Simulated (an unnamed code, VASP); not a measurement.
# AlP: VASP beside the unnamed code

```
CELL_PARAMETERS angstrom
0.00000 2.85548 2.85548
2.85548 0.00000 2.85548
2.85548 2.85548 0.00000
ATOMIC_POSITIONS crystal
P 0.75000 0.75000 0.75000
Al 0.00000 0.00000 0.00000
```

Change from the starting cell: volume scaled by 1.15.

Alike in both runs: task single point; functional PBE-based screened hybrid with a share of 0.25 of exact exchange and HFSCREEN = 0.3; k mesh 5 × 5 × 5; occupations gaussian, width 0.02 eV; no spin polarisation.

|  | VASP | unnamed code |
| --- | --- | --- |
| version | VASP 6.6.1 | unnamed code |
| potentials or method | VASP PAW PBE potentials, release 64 (P, Al) | PseudoDojo standard (PBE files) |
| plane-wave cutoff (eV) | 400 | 599 |
| valence electrons in the cell | 8 | 8 |

|  | VASP | unnamed code | unnamed code less VASP |
| --- | --- | --- | --- |
| gap on the k mesh at the Fermi level (eV) | 2.52 | 2.52 | 0.000 |
| least direct gap on the mesh (eV) | 2.84 | 2.91 | +0.069 |
| pressure (GPa) | -8.8 | -8.3 | +0.44 |

VASP's potentials were made for PBE, not for PBE-based screened hybrid.

Noted on the unnamed code's run: odd divisions of the mesh miss points on the zone boundary, where band edges often lie, so the gap on the mesh can be too wide.

Time and hardware:

|  | VASP | unnamed code |
| --- | --- | --- |
| wall time | not given | 12 s |
| run on | 1 core | 1 thread |
| processor | Intel Xeon 8259CL | Arm Neoverse V2 |
| launch command | `mpirun -np 1 vasp_std > vasp.out` | `dft run input.yaml --threads 1 --pin off --max-ram 2560MiB --backend cpu --events-out ev --progress --plain --runs-dir out` |

Each run was timed once on a shared host, so it is rough. A time includes anything else that the run computed. The unnamed code was a development build.
